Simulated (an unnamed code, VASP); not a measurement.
## C: VASP beside the unnamed code

Contents of POSCAR:

```
C
1.0
    0.0000000000      1.7951807415      1.7951807415
    1.7951807415      0.0000000000      1.7951807415
    1.7951807415      1.7951807415      0.0000000000
C
2
Direct
    0.7500000000      0.7500000000      0.7500000000
    0.5000000000      0.5000000000      0.5000000000
```

Contents of INCAR.step1:

```
PREC     = Accurate       # precision mode
ENCUT    = 1430           # plane-wave cutoff, eV
ISMEAR   = -1             # smearing method
SIGMA    = 0.05           # smearing width, eV
LREAL    = F              # projectors in reciprocal space
LASPH    = T              # aspherical terms in the spheres
NELM     = 120            # most SCF steps
NBANDS   = 11             # bands
GGA      = PE             # functional
ALGO     = Normal         # electronic algorithm
EDIFF    = 1E-5           # SCF threshold, eV
LWAVE    = T              # write WAVECAR
LCHARG   = F              # write CHGCAR
GGA_COMPAT= F
```

The input INCAR.step2:

```
PREC     = Accurate       # precision mode
ENCUT    = 1430           # plane-wave cutoff, eV
EDIFF    = 1E-6           # SCF threshold, eV
ISMEAR   = -1             # smearing method
SIGMA    = 0.05           # smearing width, eV
LREAL    = F              # projectors in reciprocal space
LASPH    = T              # aspherical terms in the spheres
NELM     = 120            # most SCF steps
ALGO     = Normal         # electronic algorithm
ISIF     = 2              # what is computed and relaxed
LWAVE    = F              # write WAVECAR
LCHARG   = F              # write CHGCAR
METAGGA  = R2SCAN         # meta-GGA
LMIXTAU  = T            
NBANDS   = 11             # bands
ISTART   = 1            
GGA_COMPAT= F
```

KPOINTS

```
regular mesh
0
Gamma
  13 13 13
```

File input.yaml:

```yaml
crystal:
  lattice:
    - [0.0, 1.7951807415, 1.7951807415]
    - [1.7951807415, 0.0, 1.7951807415]
    - [1.7951807415, 1.7951807415, 0.0]
  atoms:
    - { symbol: C, position: [0.75, 0.75, 0.75] }
    - { symbol: C, position: [0.5, 0.5, 0.5] }
hamiltonian:
  xc: r2scan
  pseudopotentials: { kind: paw }
kpoints:
  mp_grid: { grid: [13, 13, 13] }
scf:
  occupations: { method: fermi_dirac, width: 0.05 }
output:
  forces: true
  stress: true
  eigenvalues: true
```

Alike in both runs: task single point; functional r2SCAN; k mesh 13 × 13 × 13; occupations fermi-dirac, width 0.05 eV; no spin polarisation.

|  | VASP | unnamed code |
| --- | --- | --- |
| version | VASP 6.6.1 | unnamed code |
| potentials or method | VASP PAW PBE potentials, release 64 (C_h) | unnamed-code PAW |
| plane-wave cutoff (eV) | 1430 | 500 |
| valence electrons in the cell | 8 | 8 |

The unnamed code gave:

| Item | Value |
| --- | --- |
| gap on the k mesh at the Fermi level (eV) | 4.32 |
| least direct gap on the mesh (eV) | 5.82 |
| pressure (GPa) | -10.9 |

**Question.** Which values does VASP return?

**Answer.** gap on the k mesh at the Fermi level (eV): 4.32; least direct gap on the mesh (eV): 5.82; pressure (GPa): -11.5.

VASP's potentials were made for PBE, not for r2SCAN.

Noted on the unnamed code's run: odd divisions of the mesh miss points on the zone boundary, where band edges often lie, so the gap on the mesh can be too wide.

Run times:

|  | VASP | unnamed code |
| --- | --- | --- |
| wall time | not given | 1.4 s |
| run on | 1 core | 2 threads |
| processor | Intel Xeon Platinum 8124M (Skylake/Cascade Lake) | Arm Neoverse N1 |
| launch command | `mpirun -np 1 vasp_std > vasp.out` | `dft run input.yaml --threads 2 --pin off --max-ram 5632MiB --backend cpu --events-out ev --progress --plain --runs-dir out` |

Each time is that of a single run on a shared host, so it is rough. A run may also have computed things that aren't shown. The unnamed code was a development build. These times show the scale of the cost.
